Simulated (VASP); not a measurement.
**H18CO10: single point with PBEsol**

The system is H18CO10.

```
O H C
1.0
     7.36997    0.00000    0.00000
     0.00000    7.36997    0.00000
     0.00000    0.00000    7.36997
O H C
10 18 1
Direct
  0.03980 0.43558 0.31848
  0.77216 0.09175 0.79892
  0.56438 0.26721 0.48742
  0.53566 0.31148 0.97334
  0.96364 0.33466 0.64562
  0.29046 0.44829 0.69881
  0.30985 0.20805 0.23546
  0.73095 0.55909 0.82420
  0.05724 0.75475 0.61772
  0.22074 0.92422 0.41672
  0.95448 0.42483 0.21906
  0.97749 0.41672 0.43729
  0.87307 0.18416 0.76329
  0.82863 0.97186 0.80326
  0.47631 0.21745 0.39258
  0.60500 0.15292 0.55067
  0.58976 0.20046 0.92558
  0.44125 0.26901 0.06128
  0.08333 0.36936 0.69964
  0.88000 0.42533 0.70577
  0.37852 0.38707 0.61596
  0.36069 0.41980 0.81992
  0.25660 0.08744 0.28140
  0.21289 0.30174 0.25109
  0.65684 0.47125 0.89928
  0.64003 0.61094 0.74786
  0.16680 0.67487 0.60263
  0.95912 0.96692 0.50402
  0.08593 0.89388 0.50783
```

| Item | Value |
| --- | --- |
| Program | VASP 6.6.1 |
| Task | single point |
| Functional | PBEsol |
| Potentials or basis | VASP PAW PBE potentials, release 64 (O, H, C) |
| Cutoff | 520 eV |
| k mesh | 1 × 1 × 1 |
| Occupations | fermi-dirac, width 0.05 eV |
| Spin | no spin polarisation |
| Dipole correction | no |
| Further INCAR settings | ALGO = Normal; EDIFF = 1e-06; NBANDS = 61 |

```json
{
 "Pressure": "-0.2 GPa",
 "Largest force": "2.414 eV/Å"
}
```

Forces on the atoms (eV/Å):
```
O    0.498  0.317 -0.581
O    0.421  0.033 -0.061
O   -0.465 -1.575  0.192
O   -0.913  0.343  0.051
O   -0.457  0.426  0.840
O    1.452 -0.231  1.915
O   -0.060 -0.769 -0.290
O    0.655 -0.518  0.673
O    1.300 -0.284 -0.375
O    0.258 -0.437  0.215
H   -0.404  0.092  0.116
H    0.032 -0.521 -0.012
H   -0.775 -0.728 -0.289
H   -0.109  0.114  0.183
H    0.323  0.809  0.242
H   -0.074  1.231 -0.133
H    0.693 -0.472 -0.533
H   -0.017  0.010  0.600
H    0.619 -0.050 -0.475
H   -0.428  0.158 -0.111
H    0.098 -0.191 -0.471
H   -0.883  0.327 -1.456
H    0.344  0.945 -0.225
H   -0.253  0.036  0.513
H    0.198  0.099  0.029
H   -0.571  0.511 -0.823
H   -0.167 -0.418  0.682
H   -0.605  1.202 -0.218
C   -0.713 -0.460 -0.198
```

Stress tensor (GPa, compression positive):
```
-0.10 -0.04 -0.12
-0.04 -0.16 -0.08
-0.12 -0.08 -0.34
```

Levels at points of the mesh, in eV from the Fermi level:
```tsv
k point	band 38	band 39	band 40	band 41	band 42	band 43	band 44	band 45
(0.00, 0.00, 0.00)	-1.74	-1.53	-1.51	-1.22	3.56	3.75	6.05	6.26
```

Run time: 63 s on 1 thread of Intel Xeon 8481C, with other jobs on the host, peak memory 0.41 GiB.

Caveat: the k points lie up to 0.85 Å⁻¹ apart, too coarse for converged energies, forces and pressures; the atoms stand as in a frame of molecular dynamics; the PAW data sets were made with another functional, which shifts forces and pressure a little.
